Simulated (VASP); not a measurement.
# CoW3 (Pm-3m) in VASP: further runs, part 2 of 3

VASP 6.6.1.

**4. Single point, PBE, collinear spin, ferromagnetic start**

This run uses another cell than the first one, of 14.32 Å³/atom.

The input, INCAR:

```
SYSTEM = CoW3
PREC     = Accurate       ! precision mode
ENCUT    = 520            ! plane-wave cutoff, eV
EDIFF    = 1E-6           ! SCF threshold, eV
ISMEAR   = -1             ! smearing method
SIGMA    = 0.1            ! smearing width, eV
LREAL    = .False.        ! projectors in reciprocal space
LASPH    = .True.         ! aspherical terms in the spheres
NELM     = 150            ! most SCF steps
ALGO     = Normal         ! electronic algorithm
ISIF     = 2              ! what is computed and relaxed
LWAVE    = .False.        ! write WAVECAR
LCHARG   = .False.        ! write CHGCAR
ISPIN    = 2              ! spin polarisation
MAGMOM   = 3.2 0 0 0      ! initial moments
LORBIT   = 11             ! projections on sites
LMAXMIX  = 4              ! l up to which the mixer works
GGA      = PE             ! functional
NBANDS   = 38             ! bands
```

The input, KPOINTS:

```
Automatic mesh
0
Gamma
  6 6 6
  0 0 0
```

The input, POSCAR:

```
CoW3
1.0
    3.8545424859      0.0000000000      0.0000000000
    0.0000000000      3.8545424859      0.0000000000
    0.0000000000      0.0000000000      3.8545424859
Co W
1 3
Direct
    0.0000000000      0.0000000000      0.0000000000
    0.0000000000      0.5000000000      0.5000000000
    0.5000000000      0.0000000000      0.5000000000
    0.5000000000      0.5000000000      0.0000000000
```

Run with:

```
cat potpaw_PBE.64/Co/POTCAR potpaw_PBE.64/W_sv/POTCAR > POTCAR
mpirun -np 1 vasp_std > vasp.out
```

It took 2.2 min on 1 thread of Intel Xeon Platinum 8488C (Sapphire Rapids), shared host; peak memory 0.22 GiB.

The run converged. Its results:

```
Free energy                                           : -44.8473 eV
Pressure                                              : 11.1 GPa
Net moment                                            : 0.01 μB per cell
Valence electrons inside the program's atomic spheres : Co 8.38; W 12.17
```

Levels at points of the mesh, in eV from the Fermi level:
Spin up:
| k point | band 23 | band 24 | band 25 | band 26 | band 27 | band 28 |
| --- | --- | --- | --- | --- | --- | --- |
| (0.00, 0.00, 0.00) | 0.40 | 0.40 | 3.01 | 3.01 | 3.01 | 3.19 |
| (0.50, 0.00, 0.00) | -1.08 | 0.07 | 0.25 | 0.25 | 0.69 | 1.00 |
| (0.50, 0.50, 0.00) | -2.06 | -1.87 | -1.00 | 0.58 | 0.58 | 1.04 |
| (0.50, 0.50, 0.50) | -0.85 | -0.85 | 0.54 | 0.54 | 0.54 | 1.28 |
Spin down:
```
           k point  band 21  band 22  band 23  band 24  band 25  band 26  band 27  band 28  band 29  band 30
(0.00, 0.00, 0.00)    -1.12    -1.12     0.41     0.41     3.02     3.02     3.02     3.20     3.20     3.20
(0.50, 0.00, 0.00)    -1.99    -1.99    -1.07     0.07     0.25     0.25     0.69     1.01     1.91     1.91
(0.50, 0.50, 0.00)    -2.10    -2.05    -2.05    -1.86    -0.99     0.58     0.58     1.04     1.04     1.14
(0.50, 0.50, 0.50)    -1.32    -0.85    -0.85    -0.85     0.54     0.54     0.54     1.28     2.58     2.58
```

Caveat: the cell stands under pressure; the moments typed at the start vanished in this run; spin-orbit coupling is left out, which moves the levels of the heavy elements.

**5. Single point, PBE, collinear spin, ferromagnetic start**

This run uses another cell than the first one, of 14.91 Å³/atom.

The input, INCAR:

```
SYSTEM = CoW3
PREC = Accurate
ENCUT = 520
EDIFF = 1E-7
ISMEAR = -1
SIGMA = 0.1
LREAL = .False.
LASPH = .True.
NELM = 150
ALGO = Normal
ISIF = 2
LWAVE = .False.
LCHARG = .False.
ISPIN = 2
MAGMOM = 3.2 0 0 0
LORBIT = 11
LMAXMIX = 4
GGA = PE
NBANDS = 38
```

KPOINTS is that of step 4.

The input, POSCAR:

```
CoW3
1.0
    3.9073510000      0.0000000000      0.0000000000
    0.0000000000      3.9073510000      0.0000000000
    0.0000000000      0.0000000000      3.9073510000
Co W
1 3
Direct
    0.0000000000      0.0000000000      0.0000000000
    0.0000000000      0.5000000000      0.5000000000
    0.5000000000      0.0000000000      0.5000000000
    0.5000000000      0.5000000000      0.0000000000
```

Potentials or basis: VASP PAW PBE potentials, release 64 (Co, W_sv).

Run with:

```
cat potpaw_PBE.64/Co/POTCAR potpaw_PBE.64/W_sv/POTCAR > POTCAR
mpirun -np 1 vasp_std > vasp.out
```

OUTCAR:

```text
SYSTEM = CoW3
   PREC = Accurate
   ENCUT = 520
   EDIFF = 1E-7
   ISMEAR = -1
   LREAL = .False.
   LASPH = .True.
   NELM = 150
   ISIF = 2
   ISPIN = 2
   LORBIT = 11
   GGA = PE

 ion  position               nearest neighbor table
   1  0.000  0.000  0.000-   2 2.76   3 2.76   4 2.76   2 2.76   3 2.76   2 2.76   4 2.76   2 2.76
                             3 2.76   4 2.76   3 2.76   4 2.76
   2  0.000  0.500  0.500-   1 2.76   3 2.76   4 2.76   1 2.76   4 2.76   1 2.76   3 2.76   1 2.76
                             3 2.76   4 2.76   4 2.76   3 2.76
   3  0.500  0.000  0.500-   1 2.76   2 2.76   4 2.76   1 2.76   4 2.76   2 2.76   4 2.76   4 2.76
                             1 2.76   2 2.76   1 2.76   2 2.76
   4  0.500  0.500  0.000-   1 2.76   2 2.76   3 2.76   2 2.76   3 2.76   1 2.76   3 2.76   3 2.76
                             1 2.76   2 2.76   2 2.76   1 2.76

  LATTYP: Found a simple cubic cell.
 ALAT       =     3.9073510000

  Lattice vectors:

 A1 = (   3.9073510000,   0.0000000000,   0.0000000000)
 A2 = (   0.0000000000,   3.9073510000,   0.0000000000)
 A3 = (   0.0000000000,   0.0000000000,   3.9073510000)

Analysis of symmetry for initial positions (statically):
=====================================================================
 Subroutine PRICEL returns:
 Original cell was already a primitive cell.

 Routine SETGRP: Setting up the symmetry group for a
 simple cubic supercell.

 Subroutine GETGRP returns: Found 48 space group operations
 (whereof 48 operations were pure point group operations)
 out of a pool of 48 trial point group operations.

The static configuration has the point symmetry O_h .

Analysis of symmetry for dynamics (positions and initial velocities):
=====================================================================
 Subroutine PRICEL returns:
 Original cell was already a primitive cell.

 Routine SETGRP: Setting up the symmetry group for a
 simple cubic supercell.

 Subroutine GETGRP returns: Found 48 space group operations
 (whereof 48 operations were pure point group operations)
 out of a pool of 48 trial point group operations.

The dynamic configuration has the point symmetry O_h .

Analysis of structural, dynamic, and magnetic symmetry:
=====================================================================
 Subroutine PRICEL returns:
 Original cell was already a primitive cell.

 Routine SETGRP: Setting up the symmetry group for a
 simple cubic supercell.

 Subroutine GETGRP returns: Found 48 space group operations
 (whereof 48 operations were pure point group operations)
 out of a pool of 48 trial point group operations.

The overall configuration has the point symmetry O_h .

 Subroutine INISYM returns: Found 48 space group operations
 (whereof 48 operations are pure point group operations),
 and found     1 'primitive' translations

----------------------------------------------------------------------------------------

                                     Primitive cell

  volume of cell :      59.6551

  direct lattice vectors                    reciprocal lattice vectors
     3.907351000  0.000000000  0.000000000     0.255927865  0.000000000  0.000000000
     0.000000000  3.907351000  0.000000000     0.000000000  0.255927865  0.000000000
     0.000000000  0.000000000  3.907351000     0.000000000  0.000000000  0.255927865

  length of vectors
     3.907351000  3.907351000  3.907351000     0.255927865  0.255927865  0.255927865

[... 80 lines left out ...]
   LREAL  =      F    real-space projection
   EDIFFG = 0.1E-05   stopping-criterion for IOM
   NSW    =      0    number of steps for IOM
   IBRION =     -1    ionic relax: 0-MD 1-quasi-New 2-CG
   NFREE  =      0    steps in history (QN), initial steepest desc. (CG)
   ISIF   =      2    stress and relaxation
   ISYM   =      2    0-nonsym 1-usesym 2-fastsym
   POTIM  = 0.5000    time-step for ionic-motion
   TEBEG  =    0.0;   TEEND  =   0.0 temperature during run
   PSTRESS=    0.0 pullay stress
   NELECT =      51.0000    total number of electrons
   NUPDOWN=      -1.0000    fix difference up-down
   EMIN   =  10.00;   EMAX   =-10.00  energy-range for DOS
   EFERMI =   0.00;   METHOD = LEGACY
   ISMEAR =    -1;   SIGMA  =   0.10  broadening in eV -4-tet -1-fermi 0-gaus
   EFERMI_NEDOS =   21; number of points for ismear=-14 and -15
   IALGO  =     38    algorithm
   IMIX   =      4    mixing-type and parameters
     AMIX     =   0.40;   BMIX     =  1.00
     AMIX_MAG =   1.60;   BMIX_MAG =  1.00
  volume/ion in A,a.u.               =      14.91       100.64
  Fermi-wavevector in a.u.,A,eV,Ry     =   1.553755  2.936171 32.846556  2.414154
  Thomas-Fermi vector in A             =   2.657940
   LORBIT       =     11    0 simple, 1 ext, 2 COOP (PROOUT), +10 PAW based schemes
   GGA     = PE    functional components
   LHFCALC =     F    Hartree Fock is set to
   AEXX    =    0.0000 exact exchange contribution
   IVDW    =     0    specifies the selected vdW correction
   LEPSILON=     F    determine dielectric tensor
   LRPA    =     F    only Hartree local field effects (RPA)
 spin polarized calculation
  energy-cutoff  :      520.00
  volume of cell :       59.66
 maximum number of plane-waves:      1640
 NGX is ok and might be reduce to    30

 number of electron      51.0000007 magnetization       0.1325171

 Free energy of the ion-electron system (eV)
  ---------------------------------------------------
  ext. energy  EPLUGINS =         0.00000000
  ---------------------------------------------------
  free energy    TOTEN  =       -44.91984182 eV

  energy without entropy =      -44.76504019  energy(sigma->0) =      -44.84244100

 E-fermi :  10.4507     XC(G=0): -13.4640

 val. band max:       10.4301206570   @ k =   0.1667   0.1667   0.0000
 cond. band min:      10.4585996722   @ k =   0.3333   0.0000   0.0000
 fundamental gap:      0.0284790151
 Fermi energy:        10.4507166435

 spin component 1

 k-point     1 :       0.0000    0.0000    0.0000
  band No.  band energies     occupation
      1     -63.2454      1.00000
      2     -63.0860      1.00000
      3     -63.0860      1.00000
      4     -27.9147      1.00000
      5     -27.9147      1.00000
      6     -27.9147      1.00000
[... 789 lines left out ...]
     36      16.1421      0.00000
     37      20.3586      0.00000
 Fermi energy:        10.4507166435

 spin component 2

 k-point     1 :       0.0000    0.0000    0.0000
  band No.  band energies     occupation
      1     -63.2437      1.00000
      2     -63.0843      1.00000
      3     -63.0843      1.00000
      4     -27.9124      1.00000
      5     -27.9124      1.00000
      6     -27.9124      1.00000
[... 789 lines left out ...]
     36      16.1481      0.00000
     37      20.3823      0.00000
 [bands above 37 left out]

------------------------ aborting loop because EDIFF is reached ----------------------------------------

  FORCE on cell =-STRESS in cart. coord.  units (eV):
  Direction    XX          YY          ZZ          XY          YZ          ZX
  --------------------------------------------------------------------------------------
  -------------------------------------------------------------------------------------
  Total       -0.4041759     -0.4041759     -0.4041759     -0.0000000      0.0000000     -0.0000000
  in kB      -10.8550970    -10.8550970    -10.8550970     -0.0000000      0.0000000     -0.0000000
  external PRESSURE =     -10.8550970 kB  Pullay stress =       0.0000000 kB

 VOLUME and BASIS-vectors are now :
 -----------------------------------------------------------------------------
  energy-cutoff  :      520.00
  volume of cell :       59.66
      direct lattice vectors                 reciprocal lattice vectors
     3.907351000  0.000000000  0.000000000     0.255927865  0.000000000  0.000000000
     0.000000000  3.907351000  0.000000000     0.000000000  0.255927865  0.000000000
     0.000000000  0.000000000  3.907351000     0.000000000  0.000000000  0.255927865

 POSITION                                       TOTAL-FORCE (eV/Angst)
 -----------------------------------------------------------------------------------
      0.00000      0.00000      0.00000         0.000000      0.000000      0.000000
      0.00000      1.95368      1.95368         0.000000      0.000000      0.000000
      1.95368      0.00000      1.95368         0.000000      0.000000      0.000000
      1.95368      1.95368      0.00000         0.000000      0.000000      0.000000
 -----------------------------------------------------------------------------------
    total drift:                                0.000000      0.000000     -0.000000

  FREE ENERGIE OF THE ION-ELECTRON SYSTEM (eV)
  ---------------------------------------------------
  free  energy   TOTEN  =       -44.9198418160 eV

  energy  without entropy=      -44.7650401938  energy(sigma->0) =      -44.84244100

 total charge

# of ion       s       p       d       tot
------------------------------------------
    1        0.462   0.547   7.280   8.290
    2        2.416   6.303   3.355  12.073
    3        2.416   6.303   3.355  12.073
    4        2.416   6.303   3.355  12.073
--------------------------------------------------
tot          7.710  19.455  17.345  44.510

 magnetization (x)

# of ion       s       p       d       tot
------------------------------------------
    1        0.001   0.002   0.119   0.122
    2       -0.000  -0.001   0.004   0.003
    3       -0.000  -0.001   0.004   0.003
    4       -0.000  -0.001   0.004   0.003
--------------------------------------------------
tot          0.001   0.000   0.131   0.132
```

OSZICAR:

```text
N       E                     dE             d eps       ncg     rms          rms(c)
DAV:   1     0.597267853172E+03    0.59727E+03   -0.26882E+04  3056   0.159E+03
DAV:   2    -0.124674223595E+02   -0.60974E+03   -0.58666E+03  3092   0.495E+02
DAV:   3    -0.477940657852E+02   -0.35327E+02   -0.32998E+02  3490   0.121E+02
[... 21 lines left out ...]
DAV:  25    -0.449198410566E+02   -0.72417E-06   -0.86596E-06  3628   0.313E-02    0.181E-03
DAV:  26    -0.449198414470E+02   -0.39044E-06   -0.46272E-06  3806   0.212E-02    0.141E-03
DAV:  27    -0.449198416507E+02   -0.20370E-06   -0.42930E-06  3458   0.225E-02    0.938E-04
DAV:  28    -0.449198417643E+02   -0.11363E-06   -0.24097E-06  3854   0.153E-02    0.527E-04
DAV:  29    -0.449198418160E+02   -0.51659E-07   -0.22749E-07  2252   0.373E-03
   1 F= -.44919842E+02 E0= -.44842441E+02  d E =-.154802E+00  mag=     0.1325
```

Run time: 3.1 min. Hardware: 1 thread of Intel Xeon Platinum 8488C (Sapphire Rapids), shared host; peak memory 0.22 GiB.

What came out:

| Quantity | Value |
| --- | --- |
| Free energy | -44.9198 eV |
| Pressure | -1.1 GPa |
| Net moment | 0.13 μB per cell |
| Site moments | Co +0.12; W +0.00 μB |
| Valence electrons inside the program's atomic spheres | Co 8.29; W 12.07 |

Levels at points of the mesh, in eV from the Fermi level:
Spin up:
```tsv
k point	band 23	band 24	band 25	band 26	band 27	band 28
(0.00, 0.00, 0.00)	0.31	0.31	2.84	2.84	2.84	3.01
(0.50, 0.00, 0.00)	-1.08	0.07	0.21	0.21	0.66	0.90
(0.50, 0.50, 0.00)	-1.98	-1.82	-1.01	0.53	0.53	1.01
(0.50, 0.50, 0.50)	-0.80	-0.80	0.46	0.46	0.46	1.09
```
Spin down:
| k point | band 23 | band 24 | band 25 | band 26 | band 27 | band 28 |
| --- | --- | --- | --- | --- | --- | --- |
| (0.00, 0.00, 0.00) | 0.44 | 0.44 | 2.87 | 2.87 | 2.87 | 3.01 |
| (0.50, 0.00, 0.00) | -0.95 | 0.07 | 0.25 | 0.25 | 0.68 | 1.00 |
| (0.50, 0.50, 0.00) | -1.93 | -1.70 | -0.86 | 0.57 | 0.57 | 1.02 |
| (0.50, 0.50, 0.50) | -0.79 | -0.79 | 0.46 | 0.46 | 0.46 | 1.09 |

Caveat: spin-orbit coupling is left out, which moves the levels of the heavy elements.

[end of part 2 of 3]
